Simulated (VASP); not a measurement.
# Fe: single point with BLYP

The system is Fe.

```
CELL_PARAMETERS angstrom
2.39047 0.00000 0.00000
0.00000 2.39047 0.00000
0.00000 0.00000 2.39047
ATOMIC_POSITIONS crystal
Fe 0.00000 0.00000 0.00000
```

This cell differs from its parent crystal: volume scaled by 1.12.

- Program: VASP 6.6.1
- Task: single point
- Functional: BLYP
- Potentials or basis: VASP PAW PBE potentials, release 64 (Fe)
- Cutoff: 520 eV
- k mesh: 15 × 15 × 15
- Occupations: fermi-dirac, width 0.1 eV
- Spin: no spin polarisation
- Dipole correction: no
- Further INCAR settings: ALGO = Normal; EDIFF = 1e-06; NBANDS = 10

- Pressure: -16.0 GPa
- Band gap on the k mesh: zero (band 4 reaches 6.35 eV, above the bottom of band 5 at 4.19 eV)

Levels at points of the mesh, in eV from the Fermi level:
```tsv
k point	band 2	band 3	band 4	band 5	band 6	band 7
(0.00, 0.00, 0.00)	-3.06	-3.06	0.78	0.78	0.78	18.83
```

Wall time 7 s on 1 thread of Intel(R) Xeon(R) 6975P-C (Granite Rapids), with other jobs on the host, peak memory 0.12 GiB.

Caveat: the PAW data sets were made with another functional, which shifts forces and pressure a little; the run has no spin polarisation. Spin polarisation is off, so any magnetic state and its effect on volume and gap are missing.
